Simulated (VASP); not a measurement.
Here is a VASP 6.6.1 calculation.

Contents of INCAR:

```
SYSTEM = Pt
PREC = Accurate ; ENCUT = 500
EDIFF = 1E-6 ; ISMEAR = 0
SIGMA = 0.1 ; LREAL = .False.
LASPH = .True. ; NELM = 120
ALGO = Normal ; ISIF = 2
LWAVE = .False. ; LCHARG = .False.
NBANDS = 11 ; GGA_COMPAT = .False.
```

The input KPOINTS:

```
Automatic mesh
0
Gamma
  18 18 18
  0 0 0
```

File POSCAR:

```
Pt
1.0
    0.0000000000      1.8865712080      1.8865712080
    1.8865712080      0.0000000000      1.8865712080
    1.8865712080      1.8865712080      0.0000000000
Pt
1
Direct
    0.0000000000      0.0000000000      0.0000000000
```

Potentials or basis: VASP PAW LDA potentials, release 64 (Pt).

Command:

```sh
$ cat potpaw_LDA.64/Pt/POTCAR > POTCAR
$ mpirun -np 1 vasp_std > vasp.out
```

Question: What does it give for the pressure?

Answer: 38.5 GPa.

Question: What does it give for the band gap on the k mesh?

Answer: Zero (bands 5 and 6 overlap by 2.74 eV).

Caveat: the cell stands under pressure; spin-orbit coupling is left out, which moves the levels of the heavy elements.

Run time: the LDA single point behind this took 11 s of wall time on one MPI rank of Intel Xeon 8481C. The host was shared, so the time is rough.
